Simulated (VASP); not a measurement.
# BeTe in VASP: relaxation of the atoms with PBE

Aim: the relaxation of the atoms of BeTe with PBE.

Program: VASP 6.6.1. These are calculated values, not measurements. Logs are shortened: lines on timing, memory, paths and dates and some standing lists are left out, and cuts for length are marked.

### Step 1. The cell of the first run

The cell holds a slab with vacuum, 24 atoms: a = 7.835 Å, b = 5.540 Å, c = 20.793 Å, α = 90.00°, β = 90.00°, γ = 90.00°.

### Step 2. Relaxation of the atoms, PBE

Input file INCAR:

```
SYSTEM = BeTe
  PREC = Accurate
  ENCUT = 520
  EDIFF = 1E-6
  ISMEAR = -1
  SIGMA = 0.05
  LREAL = Auto
  LASPH = .TRUE.
  NELM = 60
  ALGO = Normal
  ISIF = 2
  LWAVE = .FALSE.
  LCHARG = .FALSE.
  GGA = PE
  IBRION = 2
  NSW = 45
  EDIFFG = -0.08
```

Input file KPOINTS:

```
Automatic mesh
0
G
  2 2 1
  0 0 0
```

Input file POSCAR:

```
BeTe
1.0
    7.8347430000      0.0000000000      0.0000000000
    0.0000000000      5.5400000000      0.0000000000
    0.0000000000      0.0000000000     20.7934290000
Be Te
12 12
Selective dynamics
Direct
    0.0000000000      0.0000000000      0.0480921000  F F F
    0.7500000000      0.5000000000      0.1422895000  T T T
    0.2500000000      0.5000000000      0.1422895000  T T T
    0.5000000000      0.0000000000      0.0480921000  F F F
    0.5000000000      0.0000000000      0.2364868000  T T T
    0.2500000000      0.5000000000      0.3306841000  T T T
    0.7500000000      0.5000000000      0.3306841000  T T T
    0.0000000000      0.0000000000      0.2364868000  T T T
    0.0000000000      0.0000000000      0.4248815000  T T T
    0.7500000000      0.5000000000      0.5190788000  T T T
    0.2500000000      0.5000000000      0.5190788000  T T T
    0.5000000000      0.0000000000      0.4248815000  T T T
    0.0000000000      0.2500000000      0.1422895000  T T T
    0.2500000000      0.7500000000      0.0480921000  F F F
    0.7500000000      0.7500000000      0.0480921000  F F F
    0.5000000000      0.2500000000      0.1422895000  T T T
    0.5000000000      0.2500000000      0.3306841000  T T T
    0.7500000000      0.7500000000      0.2364868000  T T T
    0.2500000000      0.7500000000      0.2364868000  T T T
    0.0000000000      0.2500000000      0.3306841000  T T T
    0.0000000000      0.2500000000      0.5190788000  T T T
    0.2500000000      0.7500000000      0.4248815000  T T T
    0.7500000000      0.7500000000      0.4248815000  T T T
    0.5000000000      0.2500000000      0.5190788000  T T T
```

Potentials or basis: VASP PAW PBE potentials, release 64 (Be, Te).

Run with:

```bash
> cat potpaw_PBE.64/Be/POTCAR potpaw_PBE.64/Te/POTCAR > POTCAR
> mpirun -np 2 vasp_std > vasp.out
```

OUTCAR:

```text
SYSTEM = BeTe
   PREC = Accurate
   ENCUT = 520
   EDIFF = 1E-6
   ISMEAR = -1
   LREAL = Auto
   LASPH = .TRUE.
   NELM = 60
   ISIF = 2
   GGA = PE
   IBRION = 2
   NSW = 45
   EDIFFG = -0.08

 ion  position               nearest neighbor table
   1  0.000  0.000  0.048-  14 2.40  15 2.40  13 2.40
   2  0.750  0.500  0.142-  18 2.40  16 2.40  13 2.40  15 2.40
   3  0.250  0.500  0.142-  19 2.40  16 2.40  13 2.40  14 2.40
   4  0.500  0.000  0.048-  14 2.40  15 2.40  16 2.40
   5  0.500  0.000  0.236-  17 2.40  16 2.40  18 2.40  19 2.40
   6  0.250  0.500  0.331-  19 2.40  17 2.40  20 2.40  22 2.40
   7  0.750  0.500  0.331-  18 2.40  17 2.40  20 2.40  23 2.40
   8  0.000  0.000  0.236-  20 2.40  13 2.40  19 2.40  18 2.40
   9  0.000  0.000  0.425-  21 2.40  22 2.40  23 2.40  20 2.40
  10  0.750  0.500  0.519-  23 2.40  21 2.40  24 2.40
  11  0.250  0.500  0.519-  22 2.40  21 2.40  24 2.40
  12  0.500  0.000  0.425-  24 2.40  23 2.40  22 2.40  17 2.40
  13  0.000  0.250  0.142-   8 2.40   3 2.40   2 2.40   1 2.40
  14  0.250  0.750  0.048-   1 2.40   4 2.40   3 2.40
  15  0.750  0.750  0.048-   1 2.40   4 2.40   2 2.40
  16  0.500  0.250  0.142-   5 2.40   3 2.40   2 2.40   4 2.40
  17  0.500  0.250  0.331-   5 2.40   6 2.40   7 2.40  12 2.40
[... 15 lines left out ...]
 A1 = (   0.0000000000,  -5.5400000000,   0.0000000000)
 A2 = (   7.8347430000,   0.0000000000,   0.0000000000)
 A3 = (   0.0000000000,   0.0000000000,  20.7934290000)

Analysis of symmetry for initial positions (statically):
=====================================================================
 Subroutine PRICEL returns following result:

  LATTYP: Found a simple orthorhombic cell.
 ALAT       =     3.9173715000
 B/A-ratio  =     1.4142135868
 C/A-ratio  =     5.3080053806
[... 12 lines left out ...]
 Subroutine GETGRP returns: Found  4 space group operations
 (whereof  2 operations were pure point group operations)
 out of a pool of  8 trial point group operations.

The static configuration has the point symmetry C_1h.
 The point group associated with its full space group is C_2v.

Analysis of symmetry for dynamics (positions and initial velocities):
=====================================================================
 Subroutine PRICEL returns following result:

  LATTYP: Found a simple orthorhombic cell.
 ALAT       =     3.9173715000
 B/A-ratio  =     1.4142135868
 C/A-ratio  =     5.3080053806
[... 12 lines left out ...]
 Subroutine GETGRP returns: Found  4 space group operations
 (whereof  2 operations were pure point group operations)
 out of a pool of  8 trial point group operations.

The dynamic configuration has the point symmetry C_1h.
 The point group associated with its full space group is C_2v.

Analysis of constrained symmetry for selective dynamics:
=====================================================================
 Subroutine PRICEL returns following result:

  LATTYP: Found a simple orthorhombic cell.
 ALAT       =     3.9173715000
 B/A-ratio  =     1.4142135868
 C/A-ratio  =     5.3080053806
[... 12 lines left out ...]
 Subroutine GETGRP returns: Found  2 space group operations
 (whereof  2 operations were pure point group operations)
 out of a pool of  8 trial point group operations.

The constrained configuration has the point symmetry C_1h.

 Subroutine INISYM returns: Found  2 space group operations
 (whereof  2 operations are pure point group operations),
 and found     2 'primitive' translations

----------------------------------------------------------------------------------------

                                     Primitive cell

  volume of cell :     451.2639

  direct lattice vectors                    reciprocal lattice vectors
     3.917371500  0.000000000  0.000000000     0.255273211  0.000000000  0.000000000
     0.000000000  5.540000000  0.000000000     0.000000000  0.180505415  0.000000000
     0.000000000  0.000000000 20.793429000     0.000000000  0.000000000  0.048092116

  length of vectors
     3.917371500  5.540000000 20.793429000     0.255273211  0.180505415  0.048092116

  position of ions in fractional coordinates (direct lattice)
     0.000000000  0.000000000  0.048092100
     0.500000000  0.500000000  0.142289500
     0.000000000  0.000000000  0.236486800
     0.500000000  0.500000000  0.330684100
     0.000000000  0.000000000  0.424881500
     0.500000000  0.500000000  0.519078800
     0.000000000  0.250000000  0.142289500
     0.500000000  0.750000000  0.048092100
[... 37 lines left out ...]

  Shift w.r.t. Gamma in fractional coordinates (k-lattice)
     0.000000000  0.000000000  0.000000000

 Subroutine IBZKPT returns following result:
 ===========================================

 Found      4 irreducible k-points:

 Following reciprocal coordinates:
            Coordinates               Weight
  0.000000  0.000000  0.000000      1.000000
  0.500000  0.000000  0.000000      1.000000
  0.000000  0.500000  0.000000      1.000000
  0.500000  0.500000  0.000000      1.000000
   k-points           NKPTS =      4   k-points in BZ     NKDIM =      4   number of bands    NBANDS=     62
   number of dos      NEDOS =    301   number of ions     NIONS =     24
   total plane-waves  NPLWV = 403200
   dimension x,y,z NGX =    60 NGY =   42 NGZ =  160
   dimension x,y,z NGXF=   120 NGYF=   84 NGZF=  320
   ions per type =              12  12
   NGX,Y,Z   is equivalent  to a cutoff of  12.73, 12.60, 12.79 a.u.
   NGXF,Y,Z  is equivalent  to a cutoff of  25.46, 25.21, 25.58 a.u.
 SYSTEM =  BeTe
   PREC   = accura    normal or accurate (medium, high low for compatibility)
   ISTART =      0    job   : 0-new  1-cont  2-samecut
   ICHARG =      2    charge: 1-file 2-atom 10-const
   ISPIN  =      1    spin polarized calculation?
   LNONCOLLINEAR =      F non collinear calculations
   LSORBIT =      F    spin-orbit coupling
   LASPH  =      T    aspherical Exc in radial PAW
   ENCUT  =  520.0 eV  38.22 Ry    6.18 a.u.  14.57 10.30 38.66*2*pi/ulx,y,z
   NELM   =     60;   NELMIN=  2; NELMDL= -5     # of ELM steps
   EDIFF  = 0.1E-05   stopping-criterion for ELM
   LREAL  =      T    real-space projection
   EDIFFG = -.8E-01   stopping-criterion for IOM
   NSW    =     45    number of steps for IOM
   IBRION =      2    ionic relax: 0-MD 1-quasi-New 2-CG
   NFREE  =      1    steps in history (QN), initial steepest desc. (CG)
   ISIF   =      2    stress and relaxation
   ISYM   =      2    0-nonsym 1-usesym 2-fastsym
   POTIM  = 0.5000    time-step for ionic-motion
   TEBEG  =    0.0;   TEEND  =   0.0 temperature during run
   PSTRESS=    0.0 pullay stress
   NELECT =      96.0000    total number of electrons
   NUPDOWN=      -1.0000    fix difference up-down
   EMIN   =  10.00;   EMAX   =-10.00  energy-range for DOS
   EFERMI =   0.00;   METHOD = LEGACY
   ISMEAR =    -1;   SIGMA  =   0.05  broadening in eV -4-tet -1-fermi 0-gaus
   EFERMI_NEDOS =   21; number of points for ismear=-14 and -15
   IALGO  =     38    algorithm
   IMIX   =      4    mixing-type and parameters
     AMIX     =   0.40;   BMIX     =  1.00
     AMIX_MAG =   1.60;   BMIX_MAG =  1.00
  volume/ion in A,a.u.               =      37.61       253.77
  Fermi-wavevector in a.u.,A,eV,Ry     =   0.775672  1.465808  8.186187  0.601668
  Thomas-Fermi vector in A             =   1.877989
   LORBIT       =      0    0 simple, 1 ext, 2 COOP (PROOUT), +10 PAW based schemes
   GGA     = PE    functional components
   LHFCALC =     F    Hartree Fock is set to
   AEXX    =    0.0000 exact exchange contribution
   IVDW    =     0    specifies the selected vdW correction
   LEPSILON=     F    determine dielectric tensor
   LRPA    =     F    only Hartree local field effects (RPA)
 conjugate gradient relaxation of ions
 non-spin polarized calculation
  energy-cutoff  :      520.00
  volume of cell :      902.53
 maximum number of plane-waves:     24349
 NGX is ok and might be reduce to    60

--------------------------------------- Ionic step        1  -------------------------------------------

 number of electron      95.9999993 magnetization

 Free energy of the ion-electron system (eV)
  ---------------------------------------------------
  ext. energy  EPLUGINS =         0.00000000
  ---------------------------------------------------
  free energy    TOTEN  =       -86.75723880 eV

  energy without entropy =      -86.75723868  energy(sigma->0) =      -86.75723874

------------------------ aborting loop because EDIFF is reached ----------------------------------------

  FORCE on cell =-STRESS in cart. coord.  units (eV):
  Direction    XX          YY          ZZ          XY          YZ          ZX
  --------------------------------------------------------------------------------------
  -------------------------------------------------------------------------------------
  Total       10.4706017      7.2908081      9.2591943      0.0000000     -0.0021461      0.0000000
  in kB       18.5875260     12.9427219     16.4370224      0.0000000     -0.0038098      0.0000000
  external PRESSURE =      15.9890901 kB  Pullay stress =       0.0000000 kB
[... 155 lines left out ...]
  FREE ENERGIE OF THE ION-ELECTRON SYSTEM (eV)
  ---------------------------------------------------
  free  energy   TOTEN  =       -87.4534115888 eV

  energy  without entropy=      -87.4534115798  energy(sigma->0) =      -87.45341158

[... ionic steps 4 to 15 ...]

--------------------------------------- Ionic step       16  -------------------------------------------

 number of electron      95.9999994 magnetization

------------------------ aborting loop because EDIFF is reached ----------------------------------------
[... 111 lines left out ...]
--------------------------------------- Ionic step       18  -------------------------------------------

 number of electron      95.9999994 magnetization

 Free energy of the ion-electron system (eV)
  ---------------------------------------------------
  ext. energy  EPLUGINS =         0.00000000
  ---------------------------------------------------
  free energy    TOTEN  =       -87.97002293 eV

  energy without entropy =      -87.97002266  energy(sigma->0) =      -87.97002280

 E-fermi :   1.8223     XC(G=0):  -6.0063

 val. band max:        1.0770261031   @ k =   0.0000   0.0000   0.0000
 cond. band min:       2.5684677546   @ k =   0.0000   0.0000   0.0000
 fundamental gap:      1.4914416515
 Fermi energy:         1.8223460162

 k-point     1 :       0.0000    0.0000    0.0000
  band No.  band energies     occupation
      1     -11.2327      2.00000
      2     -10.7846      2.00000
      3     -10.2052      2.00000
      4      -9.9715      2.00000
      5      -9.8784      2.00000
      6      -9.6982      2.00000
[... 241 lines left out ...]
     59       5.1996      0.00000
     60       5.1996      0.00000
 [bands above 60 left out]

------------------------ aborting loop because EDIFF is reached ----------------------------------------

  FORCE on cell =-STRESS in cart. coord.  units (eV):
  Direction    XX          YY          ZZ          XY          YZ          ZX
  --------------------------------------------------------------------------------------
  -------------------------------------------------------------------------------------
  Total        9.9245665      4.7994995      2.2674757      0.0000000      1.2368402      0.0000000
  in kB       17.6181983      8.5201237      4.0252475      0.0000000      2.1956522      0.0000000
  external PRESSURE =      10.0545232 kB  Pullay stress =       0.0000000 kB
[... 39 lines left out ...]
  FREE ENERGIE OF THE ION-ELECTRON SYSTEM (eV)
  ---------------------------------------------------
  free  energy   TOTEN  =       -87.9700229329 eV

  energy  without entropy=      -87.9700226627  energy(sigma->0) =      -87.97002280

 reached required accuracy - stopping structural energy minimisation
```

Wall time 22 min (2 MPI ranks of Intel Xeon 6975P-C (Granite Rapids), shared host); peak memory 0.57 GiB.

What came out:

| Property | Result |
| --- | --- |
| Free energy | -87.9700 eV |
| Energy gained by relaxing | 50.5 meV/atom |
| Ionic steps | 18 |
| Band gap on the k mesh | 1.49 eV |

Step by step:
| step | energy change (eV) | largest force on free atoms (eV/Å) | pressure (GPa) |
| --- | --- | --- | --- |
| 1 | 0.0000 | 1.3993 | 1.60 |
| 2 | -0.3926 | 1.0025 | 1.61 |
| 3 | -0.6962 | 0.7381 | 1.65 |
| 4 | -0.8943 | 0.5854 | 1.53 |
| 5 | -1.0579 | 0.3193 | 1.33 |
| 6 | -1.1153 | 0.2132 | 1.32 |
| 7 | -1.1194 | 0.2631 | 1.32 |
| 8 | -1.1475 | 0.1747 | 1.31 |
| 9 | -1.1528 | 0.1496 | 1.29 |
| 10 | -1.1745 | 0.0996 | 1.25 |
| 11 | -1.1783 | 0.1485 | 1.23 |
| 12 | -1.1895 | 0.0911 | 1.19 |
| 13 | -1.1899 | 0.1054 | 1.19 |
| 14 | -1.1983 | 0.0830 | 1.16 |
| 15 | -1.2007 | 0.0970 | 1.12 |
| 16 | -1.2068 | 0.0905 | 1.08 |
| 17 | -1.2072 | 0.0917 | 1.06 |
| 18 | -1.2128 | 0.0678 | 1.01 |

Final structure:
```cif
data_structure
_symmetry_space_group_name_H-M 'P 1'
_symmetry_Int_Tables_number 1
_cell_length_a 7.8347
_cell_length_b 5.5400
_cell_length_c 20.7934
_cell_angle_alpha 90.000
_cell_angle_beta 90.000
_cell_angle_gamma 90.000
_cell_volume 902.53
loop_
_atom_site_label
_atom_site_type_symbol
_atom_site_fract_x
_atom_site_fract_y
_atom_site_fract_z
_atom_site_occupancy
Be1 Be 0.00000 0.00000 0.04809 1
Be2 Be 0.75000 0.52658 0.14666 1
Be3 Be 0.25000 0.52658 0.14666 1
Be4 Be 0.50000 0.00000 0.04809 1
Be5 Be 0.50000 0.02560 0.23887 1
Be6 Be 0.25000 0.52244 0.33617 1
Be7 Be 0.75000 0.52244 0.33617 1
Be8 Be 0.00000 0.02560 0.23887 1
Be9 Be 0.00000 0.02206 0.43595 1
Be10 Be 0.75000 0.44258 0.50769 1
Be11 Be 0.25000 0.44258 0.50769 1
Be12 Be 0.50000 0.02206 0.43595 1
Te1 Te 0.00000 0.27384 0.14056 1
Te2 Te 0.25000 0.75000 0.04809 1
Te3 Te 0.75000 0.75000 0.04809 1
Te4 Te 0.50000 0.27384 0.14056 1
Te5 Te 0.50000 0.26720 0.33668 1
Te6 Te 0.75000 0.77427 0.24128 1
Te7 Te 0.25000 0.77427 0.24128 1
Te8 Te 0.00000 0.26720 0.33668 1
Te9 Te 0.00000 0.23831 0.53945 1
Te10 Te 0.25000 0.76658 0.43310 1
Te11 Te 0.75000 0.76658 0.43310 1
Te12 Te 0.50000 0.23831 0.53945 1
```

Caveat: the k points lie up to 0.57 Å⁻¹ apart; there is no dipole correction, which matters where the two faces differ; spin-orbit coupling is left out, which moves the levels of the heavy elements.
